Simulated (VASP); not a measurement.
# InGaSe (R3m) in VASP: notebook

The runs below take InGaSe through relaxation of cell and atoms, single point, with PBE.

Program: VASP 6.6.1. These are calculated values, not measurements. Logs are shortened: lines on timing, memory, paths and dates and some standing lists are left out, and cuts for length are marked.

### 1 The cell of the first run

It takes space group R3m (No. 160, trigonal). The conventional cell has a = 5.231 Å, b = 5.231 Å, c = 10.234 Å, α = 90.00°, β = 90.00°, γ = 120.00°. In (site symmetry 3m) has 4 Ga at 2.95 to 3.05 Å and 4 Se at 3.04 to 3.07 Å within 3.9 Å. Ga (site symmetry 3m) has 4 In at 2.95 to 3.05 Å and 6 Se at 3.12 to 3.99 Å within 4.0 Å. Se (site symmetry 3m) has 4 In at 3.04 to 3.07 Å and 6 Ga at 3.12 to 3.99 Å within 4.0 Å.

The cell was generated, and may not be a known phase.

### 2 Relaxation of cell and atoms, PBE

Input file INCAR:

```
SYSTEM = InGaSe
  PREC = Accurate
  ENCUT = 500
  EDIFF = 1E-7
  ISMEAR = 0
  SIGMA = 0.15
  LREAL = .False.
  LASPH = .True.
  NELM = 120
  ALGO = Normal
  ISIF = 3
  LWAVE = .False.
  LCHARG = .False.
  GGA = PE
  IBRION = 2
  NSW = 36
  EDIFFG = -0.08
  GGA_COMPAT = .False.
  NELMIN = 4
```

Input file KPOINTS:

```
regular mesh
0
Gamma
  4 4 4
  0 0 0
```

Input file POSCAR:

```
InGaSe
1.0
    2.6153939500      1.5099984000      3.4112527300
   -2.6153939500      1.5099984000      3.4112527300
    0.0000000000     -3.0199968000      3.4112527300
In Ga Se
1 1 1
Direct
    0.7418173500      0.7418173500      0.7418173500
    0.0305090500      0.0305090500      0.0305090500
    0.4419074900      0.4419074900      0.4419074900
```

Potentials or basis: VASP PAW PBE potentials, release 64 (In_d, Ga_d, Se).

Command:

```bash
$ cat potpaw_PBE.64/In_d/POTCAR potpaw_PBE.64/Ga_d/POTCAR potpaw_PBE.64/Se/POTCAR > POTCAR
$ mpirun -np 1 vasp_std > vasp.out
```

OUTCAR:

```text
SYSTEM = InGaSe
   PREC = Accurate
   ENCUT = 500
   EDIFF = 1E-7
   ISMEAR = 0
   LREAL = .False.
   LASPH = .True.
   NELM = 120
   ISIF = 3
   GGA = PE
   IBRION = 2
   NSW = 36
   EDIFFG = -0.08
   NELMIN = 4

 ion  position               nearest neighbor table
   1  0.742  0.742  0.742-   2 2.95   3 3.04   3 3.04   3 3.04   2 3.05   2 3.05   2 3.05   3 3.07

   2  0.031  0.031  0.031-   1 2.95   1 3.05   1 3.05   1 3.05
   3  0.442  0.442  0.442-   1 3.04   1 3.04   1 3.04   1 3.07

  LATTYP: Found a trigonal (rhomboedric) cell.
 ALAT       =     4.5559879137
 COS(alpha) =     0.3409185346

  Lattice vectors:

 A1 = (   2.6153939500,   1.5099984000,   3.4112527300)
 A2 = (  -2.6153939500,   1.5099984000,   3.4112527300)
 A3 = (   0.0000000000,  -3.0199968000,   3.4112527300)

Analysis of symmetry for initial positions (statically):
=====================================================================
 Subroutine PRICEL returns:
 Original cell was already a primitive cell.

 Routine SETGRP: Setting up the symmetry group for a
 trigonal (rhombohedral) supercell.

 Subroutine GETGRP returns: Found  6 space group operations
 (whereof  6 operations were pure point group operations)
 out of a pool of 12 trial point group operations.

The static configuration has the point symmetry C_3v.

Analysis of symmetry for dynamics (positions and initial velocities):
=====================================================================
 Subroutine PRICEL returns:
 Original cell was already a primitive cell.

 Routine SETGRP: Setting up the symmetry group for a
 trigonal (rhombohedral) supercell.

 Subroutine GETGRP returns: Found  6 space group operations
 (whereof  6 operations were pure point group operations)
 out of a pool of 12 trial point group operations.

The dynamic configuration has the point symmetry C_3v.

 Subroutine INISYM returns: Found  6 space group operations
 (whereof  6 operations are pure point group operations),
 and found     1 'primitive' translations

----------------------------------------------------------------------------------------

                                     Primitive cell

  volume of cell :      80.8311

  direct lattice vectors                    reciprocal lattice vectors
     2.615393950  1.509998400  3.411252730     0.191175788  0.110375393  0.097715813
    -2.615393950  1.509998400  3.411252730    -0.191175788  0.110375393  0.097715813
     0.000000000 -3.019996800  3.411252730     0.000000000 -0.220750786  0.097715813

  length of vectors
     4.555987914  4.555987914  4.555987913     0.241411038  0.241411038  0.241411038

  position of ions in fractional coordinates (direct lattice)
     0.741817350  0.741817350  0.741817350
     0.030509050  0.030509050  0.030509050
     0.441907490  0.441907490  0.441907490

  ion indices of the primitive-cell ions
   primitive index   ion index
                 1           1
                 2           2
                 3           3

----------------------------------------------------------------------------------------

 KPOINTS: regular mesh

Automatic generation of k-mesh.
 Grid dimensions read from file:
 generate k-points for:    4    4    4

 Generating k-lattice:

  Cartesian coordinates                     Fractional coordinates (reciprocal lattice)
     0.047793947  0.027593848  0.024428953     0.250000000  0.000000000  0.000000000
    -0.047793947  0.027593848  0.024428953     0.000000000  0.250000000  0.000000000
     0.000000000 -0.055187696  0.024428953     0.000000000  0.000000000  0.250000000

  Length of vectors
     0.060352760  0.060352760  0.060352760

  Shift w.r.t. Gamma in fractional coordinates (k-lattice)
     0.000000000  0.000000000  0.000000000

 Subroutine IBZKPT returns following result:
 ===========================================

 Found     13 irreducible k-points:

 Following reciprocal coordinates:
            Coordinates               Weight
  0.000000  0.000000  0.000000      1.000000
  0.250000  0.000000 -0.000000      6.000000
  0.500000  0.000000 -0.000000      3.000000
  0.250000  0.250000  0.000000      6.000000
  0.500000  0.250000  0.000000     12.000000
 -0.250000  0.250000  0.000000      6.000000
  0.500000  0.500000  0.000000      3.000000
  0.250000  0.250000  0.250000      2.000000
  0.500000  0.250000  0.250000      6.000000
 -0.250000  0.250000  0.250000      6.000000
  0.500000  0.500000  0.250000      6.000000
 -0.250000  0.500000  0.250000      6.000000
  0.500000  0.500000  0.500000      1.000000
   k-points           NKPTS =     13   k-points in BZ     NKDIM =     13   number of bands    NBANDS=     20
   number of dos      NEDOS =    301   number of ions     NIONS =      3
   total plane-waves  NPLWV =  46656
   dimension x,y,z NGX =    36 NGY =   36 NGZ =   36
   dimension x,y,z NGXF=    72 NGYF=   72 NGZF=   72
   ions per type =               1   1   1
   NGX,Y,Z   is equivalent  to a cutoff of  13.14, 13.14, 13.14 a.u.
   NGXF,Y,Z  is equivalent  to a cutoff of  26.27, 26.27, 26.27 a.u.
 SYSTEM =  InGaSe
   PREC   = accura    normal or accurate (medium, high low for compatibility)
   ISTART =      0    job   : 0-new  1-cont  2-samecut
   ICHARG =      2    charge: 1-file 2-atom 10-const
   ISPIN  =      1    spin polarized calculation?
   LNONCOLLINEAR =      F non collinear calculations
   LSORBIT =      F    spin-orbit coupling
   LASPH  =      T    aspherical Exc in radial PAW
   ENCUT  =  500.0 eV  36.75 Ry    6.06 a.u.   8.31  8.31  8.31*2*pi/ulx,y,z
   NELM   =    120;   NELMIN=  4; NELMDL= -5     # of ELM steps
   EDIFF  = 0.1E-06   stopping-criterion for ELM
   LREAL  =      F    real-space projection
   EDIFFG = -.8E-01   stopping-criterion for IOM
   NSW    =     36    number of steps for IOM
   IBRION =      2    ionic relax: 0-MD 1-quasi-New 2-CG
   NFREE  =      1    steps in history (QN), initial steepest desc. (CG)
   ISIF   =      3    stress and relaxation
   ISYM   =      2    0-nonsym 1-usesym 2-fastsym
   POTIM  = 0.5000    time-step for ionic-motion
   TEBEG  =    0.0;   TEEND  =   0.0 temperature during run
   PSTRESS=    0.0 pullay stress
   NELECT =      32.0000    total number of electrons
   NUPDOWN=      -1.0000    fix difference up-down
   EMIN   =  10.00;   EMAX   =-10.00  energy-range for DOS
   EFERMI =   0.00;   METHOD = LEGACY
   ISMEAR =     0;   SIGMA  =   0.15  broadening in eV -4-tet -1-fermi 0-gaus
   EFERMI_NEDOS =   21; number of points for ismear=-14 and -15
   IALGO  =     38    algorithm
   IMIX   =      4    mixing-type and parameters
     AMIX     =   0.40;   BMIX     =  1.00
     AMIX_MAG =   1.60;   BMIX_MAG =  1.00
  volume/ion in A,a.u.               =      26.94       181.83
  Fermi-wavevector in a.u.,A,eV,Ry     =   1.202076  2.271594 19.660236  1.444987
  Thomas-Fermi vector in A             =   2.337867
   LORBIT       =      0    0 simple, 1 ext, 2 COOP (PROOUT), +10 PAW based schemes
   GGA     = PE    functional components
   LHFCALC =     F    Hartree Fock is set to
   AEXX    =    0.0000 exact exchange contribution
   IVDW    =     0    specifies the selected vdW correction
   LEPSILON=     F    determine dielectric tensor
   LRPA    =     F    only Hartree local field effects (RPA)
 conjugate gradient relaxation of ions
 non-spin polarized calculation
 Gauss-broadening in eV      SIGMA  =   0.15
  energy-cutoff  :      500.00
  volume of cell :       80.83
 maximum number of plane-waves:      2076
 NGX is ok and might be reduce to    36
   NGX = 17   NGY = 17   NGZ = 17

--------------------------------------- Ionic step        1  -------------------------------------------

 number of electron      32.0000009 magnetization

 Free energy of the ion-electron system (eV)
  ---------------------------------------------------
  ext. energy  EPLUGINS =         0.00000000
  ---------------------------------------------------
  free energy    TOTEN  =        -9.16782707 eV

  energy without entropy =       -9.15374764  energy(sigma->0) =       -9.16078735

------------------------ aborting loop because EDIFF is reached ----------------------------------------

  FORCE on cell =-STRESS in cart. coord.  units (eV):
  Direction    XX          YY          ZZ          XY          YZ          ZX
  --------------------------------------------------------------------------------------
  -------------------------------------------------------------------------------------
  Total        0.5907229      0.5907229     -1.0555807      0.0000000      0.0000000      0.0000000
  in kB       11.7088881     11.7088881    -20.9229663      0.0000000      0.0000000      0.0000000
  external PRESSURE =       0.8316033 kB  Pullay stress =       0.0000000 kB
[... 92 lines left out ...]
  FREE ENERGIE OF THE ION-ELECTRON SYSTEM (eV)
  ---------------------------------------------------
  free  energy   TOTEN  =        -9.2291690845 eV

  energy  without entropy=       -9.2135653143  energy(sigma->0) =       -9.22136720

 E-fermi :   4.9231     XC(G=0):  -9.6596

 val. band max:        4.8264234552   @ k =  -0.2500   0.2500   0.0000
 cond. band min:       5.0209162543   @ k =   0.0000   0.0000   0.0000
 fundamental gap:      0.1944927991
 Fermi energy:         4.9231428487

 k-point     1 :       0.0000    0.0000    0.0000
  band No.  band energies     occupation
      1     -10.0735      2.00000
      2     -10.0715      2.00000
      3     -10.0715      2.00000
      4     -10.0364      2.00000
      5     -10.0364      2.00000
      6      -9.6754      2.00000
[... 12 lines left out ...]
     19       7.9487      0.00000
[... 260 lines left out ...]
      4     -10.0208      2.00000
      5     -10.0208      2.00000
      6      -9.7733      2.00000
[... 12 lines left out ...]
     19       9.2451      0.00000
     20      11.2172      0.00000

[... ionic steps 4 to 23 ...]

--------------------------------------- Ionic step       24  -------------------------------------------

 number of electron      31.9999995 magnetization

------------------------ aborting loop because EDIFF is reached ----------------------------------------

  FORCE on cell =-STRESS in cart. coord.  units (eV):
  Direction    XX          YY          ZZ          XY          YZ          ZX
  --------------------------------------------------------------------------------------
  -------------------------------------------------------------------------------------
  Total       -0.1600433     -0.1600433      0.0876971      0.0000000      0.0000000      0.0000000
  in kB       -3.2305365     -3.2305364      1.7702006      0.0000000      0.0000000      0.0000000
  external PRESSURE =      -1.5636241 kB  Pullay stress =       0.0000000 kB
[... 59 lines left out ...]
  energy  without entropy=       -9.4858923900  energy(sigma->0) =       -9.48905427

--------------------------------------- Ionic step       26  -------------------------------------------

 number of electron      31.9999995 magnetization

 Free energy of the ion-electron system (eV)
  ---------------------------------------------------
  ext. energy  EPLUGINS =         0.00000000
  ---------------------------------------------------
  free energy    TOTEN  =        -9.49344610 eV

  energy without entropy =       -9.48705459  energy(sigma->0) =       -9.49025034

 E-fermi :   4.6548     XC(G=0):  -9.5418

 val. band max:        4.5345396849   @ k =   0.5000   0.5000   0.0000
 cond. band min:       4.8620070710   @ k =   0.0000   0.0000   0.0000
 fundamental gap:      0.3274673861
 Fermi energy:         4.6548120757

 k-point     1 :       0.0000    0.0000    0.0000
  band No.  band energies     occupation
      1     -10.3315      2.00000
      2     -10.3315      2.00000
      3     -10.3241      2.00000
      4     -10.2939      2.00000
      5     -10.2939      2.00000
      6      -9.9245      2.00000
[... 12 lines left out ...]
     19       7.5887      0.00000
[... 305 lines left out ...]
  FREE ENERGIE OF THE ION-ELECTRON SYSTEM (eV)
  ---------------------------------------------------
  free  energy   TOTEN  =        -9.4934460954 eV

  energy  without entropy=       -9.4870545929  energy(sigma->0) =       -9.49025034

 reached required accuracy - stopping structural energy minimisation
```

Wall time 7.4 min (1 thread of Intel Xeon 8481C, shared host); peak memory 0.23 GiB.

Results:

```yaml
Free_energy: -9.4934 eV
Relaxed_volume: 26.40 Å³/atom
Relaxed_cell: a = 4.368 Å, b = 4.368 Å, c = 4.368 Å, α = 78.89°, β = 78.89°, γ = 78.89°
Space_group_after_relaxing_to_0.1_Å: R3m (No. 160)
Energy_gained_by_relaxing: 108.5 meV/atom
Ionic_steps: 26
Pressure_after_relaxing: -0.2 GPa
Largest_force_after_relaxing: 0.077 eV/Å
Band_gap_on_the_k_mesh: zero (bands 16 and 17 overlap by 0.87 eV)
```

Forces in eV/Å, atoms in the order of the input:
```
In   0.000  0.000  0.023
Ga   0.000  0.000 -0.077
Se   0.000  0.000  0.054
```

The path:
| step | energy change (eV) | largest force (eV/Å) | pressure (GPa) | volume (Å³) |
| --- | --- | --- | --- | --- |
| 1 | 0.0000 | 0.2378 | 0.08 | 80.83 |
| 2 | -0.0288 | 0.2829 | -0.20 | 80.98 |
| 3 | -0.0613 | 0.3487 | -0.32 | 81.17 |
| 4 | -0.0754 | 0.2874 | 0.05 | 80.30 |
| 5 | -0.0796 | 0.3464 | 0.48 | 79.49 |
| 6 | -0.0917 | 0.3373 | 0.18 | 79.95 |
| 7 | -0.1154 | 0.3249 | -0.56 | 81.33 |
| 8 | -0.1468 | 0.3618 | -1.58 | 84.13 |
| 9 | -0.2007 | 0.2779 | -1.90 | 89.86 |
| 10 | -0.1913 | 0.4112 | -2.17 | 87.46 |
| 11 | -0.2026 | 0.3620 | -2.14 | 88.83 |
| 12 | -0.2111 | 0.3392 | -1.99 | 88.60 |
| 13 | -0.2233 | 0.3160 | -1.39 | 87.92 |
| 14 | -0.2301 | 0.3134 | -1.33 | 87.40 |
| 15 | -0.2485 | 0.3044 | -1.16 | 85.85 |
| 16 | -0.2741 | 0.2789 | -0.62 | 82.81 |
| 17 | -0.2625 | 0.2518 | 1.11 | 76.90 |
| 18 | -0.2807 | 0.2544 | -0.07 | 80.62 |
| 19 | -0.2868 | 0.2488 | 0.02 | 80.27 |
| 20 | -0.3014 | 0.2361 | 0.34 | 79.23 |
| 21 | -0.3087 | 0.2866 | 1.08 | 77.14 |
| 22 | -0.3102 | 0.2321 | 0.83 | 77.77 |
| 23 | -0.3163 | 0.2008 | 0.57 | 78.17 |
| 24 | -0.3244 | 0.1025 | -0.16 | 79.37 |
| 25 | -0.3244 | 0.0979 | -0.18 | 79.43 |
| 26 | -0.3256 | 0.0774 | -0.15 | 79.21 |

Final structure:
```
In Ga Se
1.0
     2.77542    1.60239    2.96856
    -2.77542    1.60239    2.96856
     0.00000   -3.20478    2.96856
In Ga Se
1 1 1
Direct
  0.72603 0.72603 0.72603
  0.09626 0.09626 0.09626
  0.39195 0.39195 0.39195
```

Caveat: the k points lie up to 0.37 Å⁻¹ apart in the final cell, too coarse for converged energies and pressures of a metal; spin-orbit coupling is left out, which moves the levels of the heavy elements; the relaxation stopped at a loose force limit of 0.08 eV/Å, so its end isn't a converged minimum.

### 3 Single point, PBE

This run uses another cell than the first one, of 26.10 Å³/atom.

Input file INCAR:

```
SYSTEM = InGaSe
PREC = Accurate
ENCUT = 500
EDIFF = 1E-6
ISMEAR = 0
SIGMA = 0.15
LREAL = .FALSE.
LASPH = .TRUE.
NELM = 120
ALGO = Normal
ISIF = 2
LWAVE = .FALSE.
LCHARG = .FALSE.
GGA = PE
NBANDS = 23
GGA_COMPAT = .FALSE.
```

Input file KPOINTS:

```
regular mesh
0
G
  4 4 4
  0 0 0
```

Input file POSCAR:

```
InGaSe
1.0
    2.7662159598      1.5970755290      2.9539547157
   -2.7662159598      1.5970755290      2.9539547157
    0.0000000000     -3.1941510580      2.9539547157
In Ga Se
1 1 1
Direct
    0.7272548686      0.7272548686      0.7272548686
    0.0935738279      0.0935738279      0.0935738279
    0.3934051935      0.3934051935      0.3934051935
```

Potentials or basis: VASP PAW PBE potentials, release 64 (In_d, Ga_d, Se).

Command:

```bash
$ cat potpaw_PBE.64/In_d/POTCAR potpaw_PBE.64/Ga_d/POTCAR potpaw_PBE.64/Se/POTCAR > POTCAR
$ mpirun -np 1 vasp_std > vasp.out
```

Run time: 17 s. Hardware: 1 thread of Intel Xeon 8481C, shared host; peak memory 0.18 GiB.

It converged, with:

```
Free energy            : -9.4955 eV
Pressure               : 0.0 GPa
Largest force          : 0.016 eV/Å
Band gap on the k mesh : zero (bands 16 and 17 overlap by 0.92 eV)
```

Forces on the atoms (eV/Å):
```
In   0.000  0.000  0.013
Ga   0.000  0.000 -0.016
Se   0.000  0.000  0.003
```

Stress tensor (GPa, compression positive):
```
-0.06  0.00  0.00
 0.00 -0.06  0.00
 0.00  0.00  0.16
```

Levels at points of the mesh, in eV from the Fermi level:
```
           k point  band 14  band 15  band 16  band 17  band 18  band 19
(0.00, 0.00, 0.00)    -2.46    -2.46     0.17     0.17     0.61     2.88
(0.50, 0.00, 0.00)    -2.73    -2.59    -0.46     1.80     2.06     3.58
(0.50, 0.50, 0.00)    -4.48    -2.53    -0.11     0.56     2.64     2.65
(0.50, 0.50, 0.50)    -3.37    -3.37    -2.72    -0.75    -0.75     4.18
```

Caveat: the k points lie up to 0.37 Å⁻¹ apart, too coarse for converged energies and pressures of a metal; spin-orbit coupling is left out, which moves the levels of the heavy elements.

The gap in the log of VASP goes by the Fermi energy; the results here count the filled bands.